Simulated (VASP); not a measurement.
H:

```
H
1.0
     1.64853   -2.73169    0.00000
     1.64853    2.73169    0.00000
     0.00000    0.00000    6.31377
H
4
Cartesian
  1.6485 -0.3705 6.3107
  1.6485 0.3705 0.0031
  1.6485 0.3705 3.1538
  1.6485 -0.3705 3.1599
```

```yaml
Program: VASP 6.6.1
Task: relaxation of cell and atoms
Functional: r2SCAN
Potentials_or_basis: VASP PAW PBE potentials, release 64 (H_h)
Cutoff: 1350 eV
k_mesh: 8 × 8 × 4
Occupations: gaussian, width 0.02 eV
Spin: no spin polarisation
```

At the start: pressure 0.2 GPa; volume 14.22 Å³/atom.

**Question.** How do energy, volume and symmetry change on relaxing?

**Answer.** Over 11 steps the energy falls by 3.0 meV/atom and the volume is 17.98 Å³/atom (+26.4 %); space group Cmmm (No. 65, to 0.1 Å) before and after.

The path:
```
step  energy change (eV)  largest force (eV/Å)  pressure (GPa)  volume (Å³)
   1              0.0000                0.0080            0.23        56.87
   2             -0.0002                0.0490            0.15        57.03
   3             -0.0002                0.0739            0.12        57.11
   4             -0.0002                0.0738            0.12        57.14
   5             -0.0004                0.0739            0.11        57.25
   6             -0.0007                0.0740            0.11        57.47
   7             -0.0012                0.0740            0.10        57.90
   8             -0.0023                0.0735            0.09        58.77
   9             -0.0043                0.0704            0.07        60.54
  10             -0.0075                0.0561            0.05        64.18
  11             -0.0119                0.0062            0.07        71.91
```

Final structure:
```
H
1.0
     1.78437   -2.93751    0.00000
     1.78437    2.93751    0.00000
     0.00000    0.00000    6.85910
H
4
Direct
  0.56307 0.43693 0.99932
  0.43693 0.56307 0.00068
  0.43693 0.56307 0.49932
  0.56307 0.43693 0.50068
```

Caveat: the volume moved by over 15 % at a fixed basis, so the end points are rough; the PAW data sets were made with another functional, which shifts forces and pressure a little.

The r2SCAN cell relaxation behind this (4 atoms in its input) needed 22 min of wall time on one MPI rank of Intel Xeon 6975P-C (Granite Rapids). Launch command: `mpirun -np 1 vasp_std > vasp.out`. The host was shared with other jobs, which can slow a run.
